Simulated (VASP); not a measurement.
# MnH4 (Cmmm) in VASP: further runs

The runs below take MnH4 through single point, with PBE.

Program: VASP 6.6.1. These are calculated values, not measurements. Logs are shortened: lines on timing, memory, paths and dates and some standing lists are left out, and cuts for length are marked.

### 1 The cell of the first run

Symmetry: Cmmm, No. 65, orthorhombic system. The conventional cell has a = 2.663 Å, b = 4.347 Å, c = 5.994 Å, α = 90.00°, β = 90.00°, γ = 90.00°. Within 2.2 Å of Mn (site symmetry mmm) lie 4 H at 1.66 Å. Within 1.2 Å of H (site symmetry m) lie 1 H at 0.88 Å.

The cell was generated, and may not be a known phase.

### 2 Single point, PBE, collinear spin, ferromagnetic start

Input file INCAR:

```
PREC = Accurate
ENCUT = 500
EDIFF = 1E-6
ISMEAR = 0
SIGMA = 0.15
LREAL = F
LASPH = T
NELM = 200
ALGO = Normal
ISIF = 2
LWAVE = F
LCHARG = F
ISPIN = 2
MAGMOM = 4 0 0 0 0
LORBIT = 11
LMAXMIX = 4
GGA = PE
NBANDS = 20
GGA_COMPAT = F
```

Input file KPOINTS:

```
Automatic mesh
0
Gamma
  4 4 3
```

Input file POSCAR:

```
MnH4
1.0
    1.3313064507     -2.1736024337      0.0000000000
    1.3313064507      2.1736024337      0.0000000000
    0.0000000000      0.0000000000      5.9944607210
Mn H
1 4
Direct
    0.0000000000      0.0000000000      0.0000000000
    0.1660913159      0.1660913159      0.7337195254
    0.8339086841      0.8339086841      0.7337195254
    0.8339086841      0.8339086841      0.2662804746
    0.1660913159      0.1660913159      0.2662804746
```

Potentials or basis: VASP PAW PBE potentials, release 64 (Mn_pv, H).

Launch:

```
cat potpaw_PBE.64/Mn_pv/POTCAR potpaw_PBE.64/H/POTCAR > POTCAR
mpirun -np 1 vasp_std > vasp.out
```

OUTCAR:

```text
PREC = Accurate
   ENCUT = 500
   EDIFF = 1E-6
   ISMEAR = 0
   LREAL = F
   LASPH = T
   NELM = 200
   ISIF = 2
   ISPIN = 2
   LORBIT = 11
   GGA = PE

 ion  position               nearest neighbor table
   1  0.000  0.000  0.000-   2 1.66   3 1.66   4 1.66   5 1.66
   2  0.166  0.166  0.734-   3 0.88   1 1.66
   3  0.834  0.834  0.734-   2 0.88   1 1.66
   4  0.834  0.834  0.266-   5 0.88   1 1.66
   5  0.166  0.166  0.266-   4 0.88   1 1.66

  LATTYP: Found a base centered orthorhombic cell.
 ALAT       =     2.6626129014
 B/A-ratio  =     1.6326837691
 C/A-ratio  =     2.2513451797

  Lattice vectors:

 A1 = (   1.3313064507,  -2.1736024337,   0.0000000000)
 A2 = (   1.3313064507,   2.1736024337,   0.0000000000)
 A3 = (   0.0000000000,   0.0000000000,   5.9944607210)

Analysis of symmetry for initial positions (statically):
=====================================================================
 Subroutine PRICEL returns:
 Original cell was already a primitive cell.

 Routine SETGRP: Setting up the symmetry group for a
 base centered orthorhombic supercell.

 Subroutine GETGRP returns: Found  8 space group operations
 (whereof  8 operations were pure point group operations)
 out of a pool of  8 trial point group operations.

The static configuration has the point symmetry D_2h.

Analysis of symmetry for dynamics (positions and initial velocities):
=====================================================================
 Subroutine PRICEL returns:
 Original cell was already a primitive cell.

 Routine SETGRP: Setting up the symmetry group for a
 base centered orthorhombic supercell.

 Subroutine GETGRP returns: Found  8 space group operations
 (whereof  8 operations were pure point group operations)
 out of a pool of  8 trial point group operations.

The dynamic configuration has the point symmetry D_2h.

Analysis of structural, dynamic, and magnetic symmetry:
=====================================================================
 Subroutine PRICEL returns:
 Original cell was already a primitive cell.

 Routine SETGRP: Setting up the symmetry group for a
 base centered orthorhombic supercell.

 Subroutine GETGRP returns: Found  8 space group operations
 (whereof  8 operations were pure point group operations)
 out of a pool of  8 trial point group operations.

The overall configuration has the point symmetry D_2h.

 Subroutine INISYM returns: Found  8 space group operations
 (whereof  8 operations are pure point group operations),
[... 120 lines left out ...]
   LEPSILON=     F    determine dielectric tensor
   LRPA    =     F    only Hartree local field effects (RPA)
 spin polarized calculation
 Gauss-broadening in eV      SIGMA  =   0.15
  energy-cutoff  :      500.00
  volume of cell :       34.69
 maximum number of plane-waves:       894
 NGX is ok and might be reduce to    20
   NGX =  9   NGY =  9   NGZ = 21

 number of electron      16.9999992 magnetization       1.2144233

 Free energy of the ion-electron system (eV)
  ---------------------------------------------------
  ext. energy  EPLUGINS =         0.00000000
  ---------------------------------------------------
  free energy    TOTEN  =       -20.95544526 eV

  energy without entropy =      -20.93808955  energy(sigma->0) =      -20.94676741

 E-fermi :   3.0202     XC(G=0):  -9.5178

 val. band max:        3.0146253113   @ k =   0.5000   0.2500   0.0000
 cond. band min:       3.1980307746   @ k =   0.2500  -0.0000   0.0000
 fundamental gap:      0.1834054633
 Fermi energy:         3.0202153824

 spin component 1

 k-point     1 :       0.0000    0.0000    0.0000
  band No.  band energies     occupation
      1     -45.6295      1.00000
      2     -45.1599      1.00000
      3     -44.9238      1.00000
      4      -8.6342      1.00000
      5      -6.9186      1.00000
      6      -1.0044      1.00000
[... 298 lines left out ...]
      6      -0.0472      1.00000
[... 12 lines left out ...]
     19      18.2657      0.00000
     20      19.6378      0.00000
 Fermi energy:         3.0202153824

 spin component 2

 k-point     1 :       0.0000    0.0000    0.0000
  band No.  band energies     occupation
      1     -44.0776      1.00000
      2     -43.8744      1.00000
      3     -43.7649      1.00000
      4      -8.6015      1.00000
      5      -6.9260      1.00000
      6      -0.7096      1.00000
[... 311 lines left out ...]
     19      18.5583      0.00000
     20      19.6927      0.00000

------------------------ aborting loop because EDIFF is reached ----------------------------------------

  FORCE on cell =-STRESS in cart. coord.  units (eV):
  Direction    XX          YY          ZZ          XY          YZ          ZX
  --------------------------------------------------------------------------------------
  -------------------------------------------------------------------------------------
  Total       -0.0793598     -0.1285773      0.1303682      0.0000000      0.0000000      0.0000000
  in kB       -3.6649908     -5.9379510      6.0206567      0.0000000      0.0000000      0.0000000
  external PRESSURE =      -1.1940950 kB  Pullay stress =       0.0000000 kB

 VOLUME and BASIS-vectors are now :
 -----------------------------------------------------------------------------
  energy-cutoff  :      500.00
  volume of cell :       34.69
      direct lattice vectors                 reciprocal lattice vectors
     1.331306451 -2.173602434  0.000000000     0.375570929 -0.230032867  0.000000000
     1.331306451  2.173602434  0.000000000     0.375570929  0.230032867  0.000000000
     0.000000000  0.000000000  5.994460721     0.000000000  0.000000000  0.166820678

 POSITION                                       TOTAL-FORCE (eV/Angst)
 -----------------------------------------------------------------------------------
      0.00000      0.00000      0.00000         0.000000      0.000000      0.000000
      0.44224      0.00000      4.39825         0.004874      0.000000     -0.019506
      2.22038      0.00000      4.39825        -0.004874      0.000000     -0.019506
      2.22038      0.00000      1.59621        -0.004874      0.000000      0.019506
      0.44224      0.00000      1.59621         0.004874      0.000000      0.019506
 -----------------------------------------------------------------------------------
    total drift:                                0.000000      0.000000     -0.000000

  FREE ENERGIE OF THE ION-ELECTRON SYSTEM (eV)
  ---------------------------------------------------
  free  energy   TOTEN  =       -20.9554452616 eV

  energy  without entropy=      -20.9380895487  energy(sigma->0) =      -20.94676741

 total charge

# of ion       s       p       d       tot
------------------------------------------
    1        0.335   6.359   5.214  11.908
    2        0.560   0.033   0.000   0.593
    3        0.560   0.033   0.000   0.593
    4        0.560   0.033   0.000   0.593
    5        0.560   0.033   0.000   0.593
--------------------------------------------------
tot          2.576   6.490   5.214  14.280

 magnetization (x)

# of ion       s       p       d       tot
------------------------------------------
    1        0.001  -0.002   1.253   1.252
    2       -0.005  -0.000   0.000  -0.005
    3       -0.005  -0.000   0.000  -0.005
    4       -0.005  -0.000   0.000  -0.005
    5       -0.005  -0.000   0.000  -0.005
--------------------------------------------------
tot         -0.021  -0.002   1.253   1.231
```

OSZICAR:

```text
N       E                     dE             d eps       ncg     rms          rms(c)
DAV:   1     0.123645610969E+03    0.12365E+03   -0.90928E+03  1120   0.858E+02
DAV:   2    -0.165289597932E+02   -0.14017E+03   -0.13170E+03  1200   0.261E+02
DAV:   3    -0.217965302185E+02   -0.52676E+01   -0.52154E+01  1308   0.567E+01
DAV:   4    -0.218454165881E+02   -0.48886E-01   -0.48878E-01  1204   0.549E+00
DAV:   5    -0.218462168966E+02   -0.80031E-03   -0.80030E-03  1252   0.668E-01    0.194E+01
DAV:   6    -0.216649002183E+02    0.18132E+00   -0.66016E+00  1272   0.331E+01    0.951E+00
DAV:   7    -0.210542206409E+02    0.61068E+00   -0.19756E+00  1272   0.186E+01    0.451E+00
DAV:   8    -0.209755212248E+02    0.78699E-01   -0.18070E-01  1184   0.459E+00    0.198E+00
DAV:   9    -0.209550833495E+02    0.20438E-01   -0.45010E-02  1160   0.171E+00    0.932E-01
DAV:  10    -0.209529516136E+02    0.21317E-02   -0.48481E-03  1204   0.562E-01    0.517E-01
DAV:  11    -0.209542685148E+02   -0.13169E-02   -0.31957E-03  1176   0.467E-01    0.288E-01
DAV:  12    -0.209550271367E+02   -0.75862E-03   -0.61076E-04  1208   0.228E-01    0.233E-01
DAV:  13    -0.209552385452E+02   -0.21141E-03   -0.21277E-04  1188   0.162E-01    0.104E-01
DAV:  14    -0.209553789047E+02   -0.14036E-03   -0.20278E-04  1184   0.119E-01    0.455E-02
DAV:  15    -0.209554248691E+02   -0.45964E-04   -0.38453E-05  1192   0.575E-02    0.161E-02
DAV:  16    -0.209554430748E+02   -0.18206E-04   -0.10664E-05  1152   0.217E-02    0.698E-03
DAV:  17    -0.209554450591E+02   -0.19843E-05   -0.11626E-06  1152   0.780E-03    0.274E-03
DAV:  18    -0.209554452616E+02   -0.20251E-06   -0.10909E-07   952   0.252E-03
   1 F= -.20955445E+02 E0= -.20946767E+02  d E =-.173557E-01  mag=     1.2145
```

stdout:

```text
POSCAR found type information on POSCAR MnH
 POSCAR found :  2 types and       5 ions
 scaLAPACK will be used
 LDA part: xc-table for (Slater+PW92), standard interpolation
 POSCAR, INCAR and KPOINTS ok, starting setup
 FFT: planning ... GRIDC
 FFT: planning ... GRID_SOFT
 FFT: planning ... GRID
 WAVECAR not read
 entering main loop
```

It took 49 s on 1 thread of Intel Xeon 8259CL, shared host; peak memory 0.14 GiB.

What came out:

```
Free energy                                           : -20.9554 eV
Pressure                                              : -0.1 GPa
Largest force                                         : 0.020 eV/Å
Net moment                                            : 1.21 μB per cell
Site moments                                          : Mn +1.25; H -0.01 μB
Valence electrons inside the program's atomic spheres : Mn 11.91; H 0.59
```

Forces on the atoms (eV/Å):
```
Mn   0.000  0.000  0.000
H    0.005  0.000 -0.020
H   -0.005  0.000 -0.020
H   -0.005  0.000  0.020
H    0.005  0.000  0.020
```

Caveat: the k points lie up to 0.69 Å⁻¹ apart.

### 3 Single point, PBE, collinear spin, ferromagnetic start

This run uses another cell than the first one, of 9.19 Å³/atom.

Input file INCAR:

```
SYSTEM = MnH4
  ALGO = Normal
  EDIFF = 1E-6
  ENCUT = 500
  GGA = PE
  GGA_COMPAT = .FALSE.
  ISIF = 2
  ISMEAR = 0
  ISPIN = 2
  LASPH = .TRUE.
  LCHARG = .TRUE.
  LELF = .TRUE.
  LMAXMIX = 4
  LORBIT = 11
  LREAL = .FALSE.
  LVHAR = .TRUE.
  LWAVE = .FALSE.
  MAGMOM = 4 0 0 0 0
  NBANDS = 20
  NELM = 200
  PREC = Accurate
  SIGMA = 0.15
```

Input file KPOINTS:

```
k-points
0
G
  3 3 5
  0 0 0
```

Input file POSCAR:

```
MnH4
1.0
    2.2214060927     -4.0803427002      0.0000000000
    2.2214060927      4.0803427002      0.0000000000
    0.0000000000      0.0000000000      2.5339611715
Mn H
1 4
Direct
    0.0000000000      0.0000000000      0.0000000000
    0.8599487777      0.1400512223      0.5000000000
    0.1400512223      0.8599487777      0.5000000000
    0.4038635504      0.4038635504      0.0000000000
    0.5961364496      0.5961364496      0.0000000000
```

Potentials or basis: VASP PAW PBE potentials, release 64 (Mn_pv, H).

Launch:

```
cat potpaw_PBE.64/Mn_pv/POTCAR potpaw_PBE.64/H/POTCAR > POTCAR
mpirun -np 1 vasp_std > vasp.out
```

Run time: 42 s. Hardware: 1 thread of Intel Xeon 8259CL, shared host; peak memory 0.15 GiB.

The run converged. Its results:

```yaml
Free_energy: -20.8486 eV
Pressure: 0.1 GPa
Largest_force: 0.051 eV/Å
Net_moment: 2.80 μB per cell
Site_moments: Mn +2.74; H -0.04, -0.00 (each value once) μB
Valence_electrons_inside_the_program's_atomic_spheres: Mn 11.72; H 0.57, 0.58 (each value once)
```

Forces on the atoms (eV/Å):
```
Mn   0.000  0.000  0.000
H    0.000 -0.016  0.000
H    0.000  0.016  0.000
H    0.051  0.000  0.000
H   -0.051  0.000  0.000
```

Stress tensor (GPa, compression positive):
```
 0.27  0.00  0.00
 0.00  0.06  0.00
 0.00  0.00 -0.03
```

Levels at points of the mesh, in eV from the Fermi level:
Spin up:
| k point | band 8 | band 9 | band 10 | band 11 | band 12 | band 13 |
| --- | --- | --- | --- | --- | --- | --- |
| (0.00, 0.00, 0.00) | -2.31 | -1.03 | -0.88 | 0.95 | 1.31 | 6.95 |
Spin down:
```csv
k point,band 3,band 4,band 5,band 6,band 7,band 8,band 9,band 10,band 11,band 12
"(0.00, 0.00, 0.00)",-46.43,-9.06,-5.67,-2.26,-0.64,0.65,1.17,1.72,1.98,2.48
```

Caveat: the k points lie up to 0.54 Å⁻¹ apart.
